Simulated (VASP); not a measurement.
Set up this calculation in VASP 6.6.1, as the native input.

```yaml
Task: single point
Functional: PBE
Dispersion: D3(BJ)
Potentials_or_basis: VASP PAW PBE potentials, release 64 (Hf_pv, Te)
Cutoff: 400 eV
k_mesh: 12 × 12 × 1
Occupations: gaussian, width 0.1 eV
Spin: no spin polarisation
Dipole_correction: yes
Further_INCAR_settings: ALGO = Normal; EDIFF = 1e-06; NBANDS = 18; NELMDL = -8
```

The structure of HfTe2 lies in POSCAR:

```
HfTe2
1.0
    3.9156552397      0.0000000000      0.0000000000
   -1.9578276198      3.3910569100      0.0000000000
    0.0000000000      0.0000000000     32.0000000000
Hf Te
1 2
Direct
    0.0000000000      0.0000000000      0.5000000000
    0.3333333333      0.6666666667      0.5558779921
    0.6666666667      0.3333333333      0.4441220079
```

These files were run (other wordings do the same):

INCAR

```
PREC = Accurate
ENCUT = 400
EDIFF = 1E-6
ISMEAR = 0
SIGMA = 0.1
LREAL = F
LASPH = T
NELM = 120
ALGO = Normal
ISIF = 2
LWAVE = F
LCHARG = F
LDIPOL = T
IDIPOL = 3
DIPOL = 0.5 0.5 0.500
GGA = PE
IVDW = 12
NBANDS = 18
GGA_COMPAT = F
NELMDL = -8
```

KPOINTS

```
regular mesh
0
Gamma
  12 12 1
```

Potentials or basis: VASP PAW PBE potentials, release 64 (Hf_pv, Te).

The run is started by

```sh
$ cat potpaw_PBE.64/Hf_pv/POTCAR potpaw_PBE.64/Te/POTCAR > POTCAR
$ mpirun -np 1 vasp_std > vasp.out
```

Results of the run:

| Quantity | Value |
| --- | --- |
| Largest force | 0.009 eV/Å |
| Band gap on the k mesh | zero (bands 11 and 12 overlap by 0.50 eV) |
| Dispersion energy per atom | -0.303 eV |

Caveat: spin-orbit coupling is left out, which moves the levels of the heavy elements.

Wall time 2.7 min on 1 thread of Intel Xeon 8481C, with other jobs on the host, peak memory 0.48 GiB.
